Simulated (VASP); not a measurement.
Set up this calculation in VASP 6.6.1, as the native input.

* Task: single point
* Functional: RPBE
* Potentials or basis: VASP PAW PBE potentials, release 64 (Fe)
* Cutoff: 520 eV
* k mesh: 16 × 16 × 9
* Occupations: fermi-dirac, width 0.1 eV
* Spin: no spin polarisation
* Dipole correction: no
* Further INCAR settings: ALGO = Normal; EDIFF = 1e-06; NBANDS = 15

The structure of Fe lies in POSCAR:

```
Fe
1.0
    2.4789035963      0.0000000000      0.0000000000
   -1.2394517982      2.1467934879      0.0000000000
    0.0000000000      0.0000000000      3.9204861124
Fe
2
Direct
    0.3333333333      0.6666666667      0.2500000000
    0.6666666667      0.3333333333      0.7500000000
```

One way to write it, as run:

INCAR

```
PREC = Accurate ; ENCUT = 520
EDIFF = 1E-6 ; ISMEAR = -1
SIGMA = 0.1 ; LREAL = F
LASPH = T ; NELM = 80
ALGO = Normal ; ISIF = 2
LWAVE = F ; LCHARG = T
GGA = RP ; LELF = T
LVHAR = T ; NBANDS = 15
```

KPOINTS

```
Automatic mesh
0
Gamma
  16 16 9
```

Potentials or basis: VASP PAW PBE potentials, release 64 (Fe).

Run with:

```sh
$ cat potpaw_PBE.64/Fe/POTCAR > POTCAR
$ mpirun -np 1 vasp_std > vasp.out
```

It gave:

The pressure is -0.5 GPa and the band gap on the k mesh is zero (band 8 reaches 7.64 eV, above the bottom of band 9 at 5.84 eV).

Caveat: the PAW data sets were made with another functional, which shifts forces and pressure a little; the run has no spin polarisation.

It took 25 s on 1 thread of Intel(R) Xeon(R) Platinum 8488C (Sapphire Rapids), on a shared host, peak memory 0.15 GiB.
